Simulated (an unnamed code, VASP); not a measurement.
This is a calculation of CuO for the unnamed code.

The input input.yaml:

```yaml
crystal:
  lattice:
    - [2.3101994985, -1.6881714891, 0.0]
    - [2.3101994985, 1.6881714891, 0.0]
    - [-0.8385391614, 0.0, 4.9895114286]
  atoms:
    - { symbol: Cu, position: [0.5, 0.0, 0.5] }
    - { symbol: Cu, position: [0.0, 0.5, 0.0] }
    - { symbol: O, position: [0.4184, 0.5816, 0.75] }
    - { symbol: O, position: [0.5816, 0.4184, 0.25] }
hamiltonian:
  xc: rpbe
  pseudopotentials: { kind: paw }
  dispersion: d3bj
kpoints:
  mp_grid: { grid: [10, 10, 5] }
scf:
  occupations: { method: fermi_dirac, width: 0.05 }
output:
  forces: true
  stress: true
  eigenvalues: true
```

Potentials or basis: unnamed-code PAW.

The run is started by

```sh
$ dft run input.yaml --threads 2 --pin off --max-ram 5120MiB --backend cpu --events-out ev --progress --plain --runs-dir out
```

Question: Set up the same calculation for VASP 6.6.1. Potentials there: VASP PAW PBE potentials, release 64 (Cu_sv_GW, O).

Answer: As run (the cutoff follows the program's own potentials):

Contents of INCAR:

```
SYSTEM = CuO
PREC = Accurate
ENCUT = 820
EDIFF = 1E-6
ISMEAR = -1
SIGMA = 0.05
LREAL = .FALSE.
LASPH = .TRUE.
NELM = 120
ALGO = Normal
ISIF = 2
LWAVE = .FALSE.
LCHARG = .FALSE.
GGA = RP
IVDW = 12
NBANDS = 33
GGA_COMPAT = .FALSE.
```

File KPOINTS:

```
Automatic mesh
0
G
  10 10 5
  0 0 0
```

POSCAR

```
CuO
1.0
    2.3101994985     -1.6881714891      0.0000000000
    2.3101994985      1.6881714891      0.0000000000
   -0.8385391614      0.0000000000      4.9895114286
Cu O
2 2
Direct
    0.5000000000      0.0000000000      0.5000000000
    0.0000000000      0.5000000000      0.0000000000
    0.4184000000      0.5816000000      0.7500000000
    0.5816000000      0.4184000000      0.2500000000
```

Potentials or basis: VASP PAW PBE potentials, release 64 (Cu_sv_GW, O).

Launch:

```console
$ cat potpaw_PBE.64/Cu_sv_GW/POTCAR potpaw_PBE.64/O/POTCAR > POTCAR
$ mpirun -np 1 vasp_std > vasp.out
```

Both were run:

|  | VASP | unnamed code | unnamed code less VASP |
| --- | --- | --- | --- |
| gap on the k mesh at the Fermi level (eV) | none | none | - |
| pressure (GPa) | -5.8 | -4.9 | +0.93 |
| traceless stress, the component that is largest in VASP (GPa) | -3.22 | -3.25 | -0.033 |

VASP's potentials were made for PBE, not for RPBE. A gap of «none» marks a metal or a gap that the smearing closes.

Cost of the runs:

|  | unnamed code | VASP |
| --- | --- | --- |
| wall time | 1.5 s | not given |
| run on | 2 threads | 1 core |
| processor | AMD EPYC 9R45 (Zen 5) | AMD EPYC 7R43 (Zen 3) |
| launch command | `dft run input.yaml --threads 2 --pin off --max-ram 5120MiB --backend cpu --events-out ev --progress --plain --runs-dir out` | `mpirun -np 1 vasp_std > vasp.out` |

Each run was timed once on a host shared with other jobs, which can slow it. A run may also have computed things that aren't shown. The unnamed code was a development build. These times show the scale of the cost.
